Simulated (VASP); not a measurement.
# CuCl (R3m) in VASP: relaxation of cell and atoms with PBE

Aim: the relaxation of cell and atoms of CuCl with PBE.

Everything below comes from runs of VASP 6.6.1. Logs are shortened: lines on timing, memory, paths and dates and some standing lists are left out, and cuts for length are marked.

### Step 1. The cell of the first run

The typed cell holds 8 atoms: a = 5.424 Å, b = 5.424 Å, c = 5.424 Å, α = 90.00°, β = 90.00°, γ = 90.00°.

### Step 2. Relaxation of cell and atoms, PBE

The input, INCAR:

```
PREC = Accurate ; ENCUT = 600
EDIFF = 1E-7 ; ISMEAR = 0
SIGMA = 0.01 ; LREAL = False
LASPH = True ; NELM = 120
ALGO = Normal ; ISIF = 3
LWAVE = False ; LCHARG = False
GGA = PE ; IBRION = 2
NSW = 80 ; EDIFFG = -0.015
GGA_COMPAT = False ; NELMIN = 4
```

The input, KPOINTS:

```
regular mesh
0
Gamma
  6 6 6
```

The input, POSCAR:

```
CuCl
1.0
   -3.8358500290     -2.2146290468      3.1315826579
    3.8358500290     -2.2146290468      3.1315826579
    0.0000000000      4.4292580937      3.1315826578
Cu Cl
4 4
Direct
    0.0085319845      0.0085319845      0.0085319845
    0.5085319845      0.5085319845      0.0085319845
    0.5085319845      0.0085319845      0.5085319845
    0.0085319845      0.5085319845      0.5085319845
    0.7584666855      0.7584666855      0.7584666855
    0.2584666855      0.2584666855      0.7584666855
    0.2584666855      0.7584666855      0.2584666855
    0.7584666855      0.2584666855      0.2584666855
```

Potentials or basis: VASP PAW PBE potentials, release 64 (Cu, Cl).

Run with:

```sh
> cat potpaw_PBE.64/Cu/POTCAR potpaw_PBE.64/Cl/POTCAR > POTCAR
> mpirun -np 1 vasp_std > vasp.out
```

OUTCAR:

```text
PREC = Accurate
   ENCUT = 600
   EDIFF = 1E-7
   ISMEAR = 0
   LREAL = False
   LASPH = True
   NELM = 120
   ISIF = 3
   GGA = PE
   IBRION = 2
   NSW = 80
   EDIFFG = -0.015
   NELMIN = 4

 ion  position               nearest neighbor table
   1  0.009  0.009  0.009-   7 2.35   8 2.35   6 2.35   5 2.35
   2  0.509  0.509  0.009-   7 2.35   8 2.35   5 2.35   6 2.35
   3  0.509  0.009  0.509-   5 2.35   6 2.35   8 2.35   7 2.35
   4  0.009  0.509  0.509-   5 2.35   6 2.35   7 2.35   8 2.35
   5  0.758  0.758  0.758-   3 2.35   4 2.35   2 2.35   1 2.35
   6  0.258  0.258  0.758-   3 2.35   4 2.35   1 2.35   2 2.35
   7  0.258  0.758  0.258-   1 2.35   2 2.35   4 2.35   3 2.35
   8  0.758  0.258  0.258-   1 2.35   2 2.35   3 2.35   4 2.35
[... 7 lines left out ...]
 A1 = (  -3.8358500290,  -2.2146290468,   3.1315826579)
 A2 = (   3.8358500290,  -2.2146290468,   3.1315826579)
 A3 = (   0.0000000000,   4.4292580937,   3.1315826578)

Analysis of symmetry for initial positions (statically):
=====================================================================
 Subroutine PRICEL returns following result:

  LATTYP: Found a trigonal (rhomboedric) cell.
 ALAT       =     3.8355432155
 COS(alpha) =     0.4999200046

  Lattice vectors:

 A1 = (   1.9179250145,  -1.1073145234,  -3.1315826579)
 A2 = (  -1.9179250145,  -1.1073145234,  -3.1315826579)
 A3 = (   0.0000000000,   2.2146290468,  -3.1315826579)

   4 primitive cells build up your supercell.

 Routine SETGRP: Setting up the symmetry group for a
 trigonal (rhombohedral) supercell.

 Subroutine GETGRP returns: Found  6 space group operations
 (whereof  6 operations were pure point group operations)
 out of a pool of 12 trial point group operations.

The static configuration has the point symmetry C_3v.

Analysis of symmetry for dynamics (positions and initial velocities):
=====================================================================
 Subroutine PRICEL returns following result:

  LATTYP: Found a trigonal (rhomboedric) cell.
 ALAT       =     3.8355432155
 COS(alpha) =     0.4999200046

  Lattice vectors:

 A1 = (   1.9179250145,  -1.1073145234,  -3.1315826579)
 A2 = (  -1.9179250145,  -1.1073145234,  -3.1315826579)
 A3 = (   0.0000000000,   2.2146290468,  -3.1315826579)

   4 primitive cells build up your supercell.

 Routine SETGRP: Setting up the symmetry group for a
 trigonal (rhombohedral) supercell.

 Subroutine GETGRP returns: Found  6 space group operations
 (whereof  6 operations were pure point group operations)
 out of a pool of 12 trial point group operations.

The dynamic configuration has the point symmetry C_3v.

 Subroutine INISYM returns: Found  6 space group operations
 (whereof  6 operations are pure point group operations),
 and found     4 'primitive' translations

----------------------------------------------------------------------------------------

                                     Primitive cell

  volume of cell :      39.9041

  direct lattice vectors                    reciprocal lattice vectors
     1.917925014 -1.107314523 -3.131582658     0.260698409 -0.150514297 -0.106442451
    -1.917925014 -1.107314523 -3.131582658    -0.260698409 -0.150514297 -0.106442451
     0.000000000  2.214629047 -3.131582658     0.000000000  0.301028593 -0.106442451

  length of vectors
     3.835543216  3.835543216  3.835543216     0.319293297  0.319293297  0.319293297

  position of ions in fractional coordinates (direct lattice)
     0.991468015  0.991468015  0.991468015
     0.241533315  0.241533315  0.241533315

[... 92 lines left out ...]
   EFERMI_NEDOS =   21; number of points for ismear=-14 and -15
   IALGO  =     38    algorithm
   IMIX   =      4    mixing-type and parameters
     AMIX     =   0.40;   BMIX     =  1.00
     AMIX_MAG =   1.60;   BMIX_MAG =  1.00
  volume/ion in A,a.u.               =      19.95       134.64
  Fermi-wavevector in a.u.,A,eV,Ry     =   1.255528  2.372604 21.447553  1.576351
  Thomas-Fermi vector in A             =   2.389280
   LORBIT       =      0    0 simple, 1 ext, 2 COOP (PROOUT), +10 PAW based schemes
   GGA     = PE    functional components
   LHFCALC =     F    Hartree Fock is set to
   AEXX    =    0.0000 exact exchange contribution
   IVDW    =     0    specifies the selected vdW correction
   LEPSILON=     F    determine dielectric tensor
   LRPA    =     F    only Hartree local field effects (RPA)
 conjugate gradient relaxation of ions
 non-spin polarized calculation
 Gauss-broadening in eV      SIGMA  =   0.01
  energy-cutoff  :      600.00
  volume of cell :      159.62
 maximum number of plane-waves:      5400
 NGX is ok and might be reduce to    48
   NGX = 21   NGY = 21   NGZ = 21

--------------------------------------- Ionic step        1  -------------------------------------------

 number of electron      71.9999980 magnetization

 Free energy of the ion-electron system (eV)
  ---------------------------------------------------
  ext. energy  EPLUGINS =         0.00000000
  ---------------------------------------------------
  free energy    TOTEN  =       -25.37254060 eV

  energy without entropy =      -25.37254060  energy(sigma->0) =      -25.37254060

------------------------ aborting loop because EDIFF is reached ----------------------------------------

  FORCE on cell =-STRESS in cart. coord.  units (eV):
  Direction    XX          YY          ZZ          XY          YZ          ZX
  --------------------------------------------------------------------------------------
  -------------------------------------------------------------------------------------
  Total        0.1221325      0.1221325      0.1180587      0.0000000     -0.0000000      0.0000000
  in kB        1.2259259      1.2259259      1.1850344      0.0000000     -0.0000000      0.0000000
  external PRESSURE =       1.2122954 kB  Pullay stress =       0.0000000 kB

 VOLUME and BASIS-vectors are now :
 -----------------------------------------------------------------------------
  energy-cutoff  :      600.00
  volume of cell :      159.62
      direct lattice vectors                 reciprocal lattice vectors
    -3.835850029 -2.214629047  3.131582658    -0.130349205 -0.075257148  0.106442451
     3.835850029 -2.214629047  3.131582658     0.130349205 -0.075257148  0.106442451
     0.000000000  4.429258094  3.131582658     0.000000000  0.150514297  0.106442451

 POSITION                                       TOTAL-FORCE (eV/Angst)
 -----------------------------------------------------------------------------------
      0.00000      0.00000      0.08016         0.000000     -0.000000     -0.001140
      0.00000     -2.21463      3.21174         0.000000     -0.000000     -0.001140
     -1.91793      1.10731      3.21174         0.000000     -0.000000     -0.001140
      1.91793      1.10731      3.21174         0.000000     -0.000000     -0.001140
      0.00000      0.00000      7.12560         0.000000      0.000000      0.001140
      0.00000      2.21463      3.99402         0.000000      0.000000      0.001140
      1.91793     -1.10731      3.99402         0.000000      0.000000      0.001140
     -1.91793     -1.10731      3.99402         0.000000      0.000000      0.001140
 -----------------------------------------------------------------------------------
    total drift:                                0.000000     -0.000026     -0.004001

  FREE ENERGIE OF THE ION-ELECTRON SYSTEM (eV)
  ---------------------------------------------------
  free  energy   TOTEN  =       -25.3725405950 eV

  energy  without entropy=      -25.3725405950  energy(sigma->0) =      -25.37254060

--------------------------------------- Ionic step        2  -------------------------------------------

 number of electron      71.9999981 magnetization

 Free energy of the ion-electron system (eV)
  ---------------------------------------------------
  ext. energy  EPLUGINS =         0.00000000
  ---------------------------------------------------
  free energy    TOTEN  =       -25.37269894 eV

  energy without entropy =      -25.37269894  energy(sigma->0) =      -25.37269894

 E-fermi :   3.8450     XC(G=0):  -9.3673

 val. band max:        3.8002258380   @ k =   0.0000   0.0000   0.0000
 cond. band min:       4.3283496576   @ k =   0.0000   0.0000   0.0000
 fundamental gap:      0.5281238197
 Fermi energy:         3.8450011777

 k-point     1 :       0.0000    0.0000    0.0000
  band No.  band energies     occupation
      1     -13.1882      2.00000
      2     -12.6122      2.00000
      3     -12.6122      2.00000
      4     -12.6122      2.00000
      5      -2.7269      2.00000
      6      -2.7269      2.00000
[... 1093 lines left out ...]
     42       9.4425      0.00000
     43       9.6715      0.00000

 [... further k-points ...]

------------------------ aborting loop because EDIFF is reached ----------------------------------------

  FORCE on cell =-STRESS in cart. coord.  units (eV):
  Direction    XX          YY          ZZ          XY          YZ          ZX
  --------------------------------------------------------------------------------------
  -------------------------------------------------------------------------------------
  Total        0.0279925      0.0279925      0.0275565      0.0000000     -0.0000000      0.0000000
  in kB        0.2803667      0.2803667      0.2759993      0.0000000     -0.0000000      0.0000000
  external PRESSURE =       0.2789109 kB  Pullay stress =       0.0000000 kB

 VOLUME and BASIS-vectors are now :
 -----------------------------------------------------------------------------
  energy-cutoff  :      600.00
  volume of cell :      159.97
      direct lattice vectors                 reciprocal lattice vectors
    -3.838675131 -2.216260120  3.133812136    -0.130253273 -0.075201762  0.106366725
     3.838675131 -2.216260120  3.133812136     0.130253273 -0.075201762  0.106366725
     0.000000000  4.432520241  3.133812136     0.000000000  0.150403525  0.106366725

 POSITION                                       TOTAL-FORCE (eV/Angst)
 -----------------------------------------------------------------------------------
      0.00000      0.00000      0.08016        -0.000000     -0.000000     -0.000835
      0.00000     -2.21626      3.21397        -0.000000     -0.000000     -0.000835
     -1.91934      1.10813      3.21397        -0.000000     -0.000000     -0.000835
      1.91934      1.10813      3.21397        -0.000000     -0.000000     -0.000835
      0.00000      0.00000      7.13073         0.000000      0.000000      0.000835
      0.00000      2.21626      3.99692         0.000000      0.000000      0.000835
      1.91934     -1.10813      3.99692         0.000000      0.000000      0.000835
     -1.91934     -1.10813      3.99692         0.000000      0.000000      0.000835
 -----------------------------------------------------------------------------------
    total drift:                                0.000000     -0.000027     -0.003762

  FREE ENERGIE OF THE ION-ELECTRON SYSTEM (eV)
  ---------------------------------------------------
  free  energy   TOTEN  =       -25.3726989413 eV

  energy  without entropy=      -25.3726989413  energy(sigma->0) =      -25.37269894

 reached required accuracy - stopping structural energy minimisation
```

Wall time 4.9 min (1 thread of AMD EPYC 9R45 (Zen 5), shared host); peak memory 0.4 GiB.

What came out:

```
Free energy                           : -25.3727 eV
Relaxed volume                        : 20.00 Å³/atom
Relaxed cell                          : a = 5.428 Å, b = 5.428 Å, c = 5.428 Å, α = 90.01°, β = 90.01°, γ = 90.01°
Space group after relaxing (to 0.1 Å) : F-43m (No. 216)
Energy gained by relaxing             : 0.0 meV/atom
Ionic steps                           : 2
Pressure after relaxing               : 0.0 GPa
Band gap on the k mesh                : 0.53 eV
```

Step by step:
```csv
step,energy change (eV),largest force (eV/Å),pressure (GPa),volume (Å³)
1,0.0000,0.0011,0.12,159.62
2,-0.0002,0.0008,0.03,159.97
```

Final structure:
```
Cu Cl
1.0
    -3.83868   -2.21626    3.13381
     3.83868   -2.21626    3.13381
     0.00000    4.43252    3.13381
Cu Cl
4 4
Direct
  0.00853 0.00853 0.00853
  0.50853 0.50853 0.00853
  0.50853 0.00853 0.50853
  0.00853 0.50853 0.50853
  0.75847 0.75847 0.75847
  0.25847 0.25847 0.75847
  0.25847 0.75847 0.25847
  0.75847 0.25847 0.25847
```

A k mesh can miss the band edges.
